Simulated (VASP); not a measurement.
# KSbBr (P1) in VASP: a series of runs, part 2 of 2

VASP 6.6.1. Earlier steps stand in the parts before.

### 3 Single point, PBE

INCAR reads:

```
SYSTEM = KSbBr
ALGO = Normal ; EDIFF = 1E-6
ENCUT = 520 ; GGA = PE
ISIF = 2 ; ISMEAR = 0
LASPH = .TRUE. ; LCHARG = .FALSE.
LREAL = .FALSE. ; LWAVE = .FALSE.
NBANDS = 54 ; NELM = 100
PREC = Accurate ; SIGMA = 0.1
```

KPOINTS reads:

```
k-points
0
G
  2 3 2
  0 0 0
```

POSCAR reads:

```
KSbBr
1.0
    8.4022920000     -0.0191270000     -0.0417800000
   -0.0114270000      5.0909790000      0.0575470000
   -0.0448270000      0.1033500000      9.1402330000
Sb Br K
4 4 4
Direct
    0.2265647156      0.2402412083      0.3861882638
    0.2838617109      0.7852233089      0.8995747151
    0.7098259518      0.2781611315      0.1121950819
    0.7773388097      0.7795404508      0.6201363796
    0.3633421139      0.2516301429      0.0694036874
    0.1457206818      0.7657531536      0.5579775060
    0.8362331131      0.2215272845      0.4124613222
    0.6581615105      0.7186138193      0.9218460753
    0.4798634215      0.2706581806      0.6827308590
    0.9779650509      0.7815753784      0.1545689329
    0.9770783192      0.2463299566      0.7878852522
    0.5192250074      0.7252035153      0.3200130603
```

Potentials or basis: VASP PAW PBE potentials, release 64 (Sb, Br, K_sv).

Launch:

```
> cat potpaw_PBE.64/Sb/POTCAR potpaw_PBE.64/Br/POTCAR potpaw_PBE.64/K_sv/POTCAR > POTCAR
> mpirun -np 1 vasp_std > vasp.out
```

OUTCAR:

```text
SYSTEM = KSbBr
   EDIFF = 1E-6
   ENCUT = 520
   GGA = PE
   ISIF = 2
   ISMEAR = 0
   LASPH = .TRUE.
   LREAL = .FALSE.
   NELM = 100
   PREC = Accurate

 ion  position               nearest neighbor table
   1  0.227  0.240  0.386-   6 2.93   5 3.13   6 3.21   9 3.44  12 3.52  12 3.67  10 3.79
   2  0.284  0.785  0.900-   5 2.94   8 3.17   5 3.17  10 3.49   9 3.54  11 3.62   9 3.72
   3  0.710  0.278  0.112-   8 2.84   5 2.94   7 2.94  10 3.41  12 3.41  10 3.43  12 3.73  11 3.74

   4  0.777  0.780  0.620-   8 2.95   7 2.95   6 3.15  11 3.30  12 3.50  11 3.51   9 3.60   9 3.63

   5  0.363  0.252  0.069-   3 2.94   2 2.94   1 3.13   2 3.17
   6  0.146  0.766  0.558-   1 2.93   4 3.15   1 3.21
   7  0.836  0.222  0.412-   3 2.94   4 2.95
   8  0.658  0.719  0.922-   3 2.84   4 2.95   2 3.17
   9  0.480  0.271  0.683-   1 3.44   2 3.54   4 3.60   4 3.63   2 3.72
  10  0.978  0.782  0.155-   3 3.41   3 3.43   2 3.49   1 3.79
  11  0.977  0.246  0.788-   4 3.30   4 3.51   2 3.62   3 3.74
  12  0.519  0.725  0.320-   3 3.41   4 3.50   1 3.52   1 3.67   3 3.73

  LATTYP: Found a triclinic cell.
 ALAT       =     9.8046186441
[... 650 lines left out ...]
     53       7.5374      0.00000
     54       7.7685      0.00000

------------------------ aborting loop because EDIFF is reached ----------------------------------------

  FORCE on cell =-STRESS in cart. coord.  units (eV):
  Direction    XX          YY          ZZ          XY          YZ          ZX
  --------------------------------------------------------------------------------------
  -------------------------------------------------------------------------------------
  Total       10.6692702      7.0111315      7.2768384      0.0690103      0.6804525      0.1322214
  in kB       43.7277535     28.7349581     29.8239513      0.2828369      2.7888185      0.5419063
  external PRESSURE =      34.0955543 kB  Pullay stress =       0.0000000 kB

 VOLUME and BASIS-vectors are now :
 -----------------------------------------------------------------------------
  energy-cutoff  :      520.00
  volume of cell :      390.92
      direct lattice vectors                 reciprocal lattice vectors
     8.402292000 -0.019127000 -0.041780000     0.119018626  0.000260579  0.000580764
    -0.011427000  5.090979000  0.057547000     0.000436169  0.196451938 -0.002219173
    -0.044827000  0.103350000  9.140233000     0.000541288 -0.001235672  0.109423028

 POSITION                                       TOTAL-FORCE (eV/Angst)
 -----------------------------------------------------------------------------------
      1.88361      1.25864      3.53421        -0.056217     -0.511568     -0.213094
      2.33579      4.08510      8.25565        -0.579635      0.213766     -0.159833
      5.95596      1.41413      1.01184         0.161780      0.533299      0.415845
      6.49472      4.01785      5.68057        -0.258512      0.461989      0.453997
      3.04692      1.28127      0.63367        -0.239278     -0.414302     -0.131804
      1.19062      3.95331      5.13802         0.344142      0.263583     -0.207083
      7.00525      1.15442      3.74780        -0.504767     -0.536067     -0.226987
      5.48053      3.74113      8.43974         0.558310     -0.472325     -0.541623
      3.99826      1.43930      6.23585         0.120428      0.040836      0.137718
      8.20129      3.97625      1.41691         0.331626     -0.031061      0.359821
      8.17156      1.31680      7.17481         0.226196      0.228419      0.133685
      4.34005      3.71514      2.94503        -0.104072      0.223432     -0.020643
 -----------------------------------------------------------------------------------
    total drift:                               -0.000023      0.000336     -0.000075

  FREE ENERGIE OF THE ION-ELECTRON SYSTEM (eV)
  ---------------------------------------------------
  free  energy   TOTEN  =       -28.9348440549 eV

  energy  without entropy=      -28.8833590001  energy(sigma->0) =      -28.90910153
```

It took 3.4 min on 1 thread of AMD EPYC 7R13 (Zen 3), shared host; peak memory 0.44 GiB.

What came out:

| Property | Result |
| --- | --- |
| Free energy | -28.9348 eV |
| Pressure | 3.4 GPa |
| Largest force | 0.910 eV/Å |
| Band gap on the k mesh | zero (band 42 reaches 3.33 eV, above the bottom of band 43 at 3.18 eV) |

Forces on the atoms (eV/Å):
```
Sb  -0.056 -0.512 -0.213
Sb  -0.580  0.214 -0.160
Sb   0.162  0.533  0.416
Sb  -0.259  0.462  0.454
Br  -0.239 -0.414 -0.132
Br   0.344  0.264 -0.207
Br  -0.505 -0.536 -0.227
Br   0.558 -0.472 -0.542
K    0.120  0.041  0.138
K    0.332 -0.031  0.360
K    0.226  0.228  0.134
K   -0.104  0.223 -0.021
```

Caveat: the k points lie up to 0.41 Å⁻¹ apart; spin-orbit coupling is left out, which moves the levels of the heavy elements.

### 4 Single point, PBE

INCAR reads:

```
SYSTEM = KSbBr
  PREC = Accurate
  ENCUT = 520
  EDIFF = 1E-7
  ISMEAR = 0
  SIGMA = 0.1
  LREAL = .FALSE.
  LASPH = .TRUE.
  NELM = 100
  ALGO = Normal
  ISIF = 2
  LWAVE = .FALSE.
  LCHARG = .FALSE.
  GGA = PE
  NBANDS = 54
```

KPOINTS reads:

```
Automatic mesh
0
G
  2 3 2
  0 0 0
```

POSCAR reads:

```
KSbBr
1.0
    8.4022920000     -0.0191270000     -0.0417800000
   -0.0114270000      5.0909790000      0.0575470000
   -0.0448270000      0.1033500000      9.1402330000
Sb Br K
4 4 4
Direct
    0.2283186979      0.2430366598      0.3880069714
    0.2799543570      0.7899625901      0.9008488641
    0.7125885442      0.2770872430      0.1142558849
    0.7751745194      0.7810473971      0.6204437958
    0.3624588584      0.2497574314      0.0680881702
    0.1461083715      0.7643230614      0.5563227883
    0.8326424835      0.2099349377      0.4093816511
    0.6601300068      0.7138926548      0.9185853196
    0.4834108427      0.2776612085      0.6817592435
    0.9800458301      0.7801944002      0.1550172154
    0.9821359546      0.2515825370      0.7924518795
    0.5177099000      0.7296044470      0.3179905121
```

Launch:

```
> cat potpaw_PBE.64/Sb/POTCAR potpaw_PBE.64/Br/POTCAR potpaw_PBE.64/K_sv/POTCAR > POTCAR
> mpirun -np 1 vasp_std > vasp.out
```

Wall time 3.6 min (1 thread of AMD EPYC 7R13 (Zen 3), shared host); peak memory 0.45 GiB.

Results (log left out):

| Property | Result |
| --- | --- |
| Free energy | -29.0919 eV |
| Pressure | 3.4 GPa |
| Largest force | 0.859 eV/Å |
| Band gap on the k mesh | zero (band 42 reaches 3.29 eV, above the bottom of band 43 at 3.21 eV) |

Forces on the atoms (eV/Å):
```
Sb  -0.109 -0.428 -0.132
Sb  -0.441  0.342 -0.156
Sb   0.116  0.505  0.403
Sb  -0.151  0.436  0.478
Br  -0.224 -0.533 -0.183
Br   0.351  0.176 -0.243
Br  -0.486 -0.426 -0.209
Br   0.534 -0.418 -0.527
K    0.088 -0.008  0.179
K    0.278 -0.036  0.386
K    0.116  0.179  0.040
K   -0.072  0.211 -0.036
```

Stress tensor (GPa, compression positive):
```
 4.36 -0.01  0.00
-0.01  2.71  0.14
 0.00  0.14  3.01
```

Levels at points of the mesh, in eV from the Fermi level:
```tsv
k point	band 39	band 40	band 41	band 42	band 43	band 44	band 45	band 46
(0.00, 0.00, 0.00)	-0.55	-0.43	-0.20	-0.14	-0.01	0.13	0.24	0.52
(0.50, 0.00, 0.00)	-0.70	-0.63	-0.37	-0.14	-0.04	0.06	0.31	0.82
(0.00, 0.00, 0.50)	-0.49	-0.41	-0.29	-0.20	0.09	0.18	0.37	0.51
(0.50, 0.00, 0.50)	-0.81	-0.69	-0.38	-0.31	0.18	0.34	0.40	0.62
```

Caveat: the k points lie up to 0.41 Å⁻¹ apart; spin-orbit coupling is left out, which moves the levels of the heavy elements.
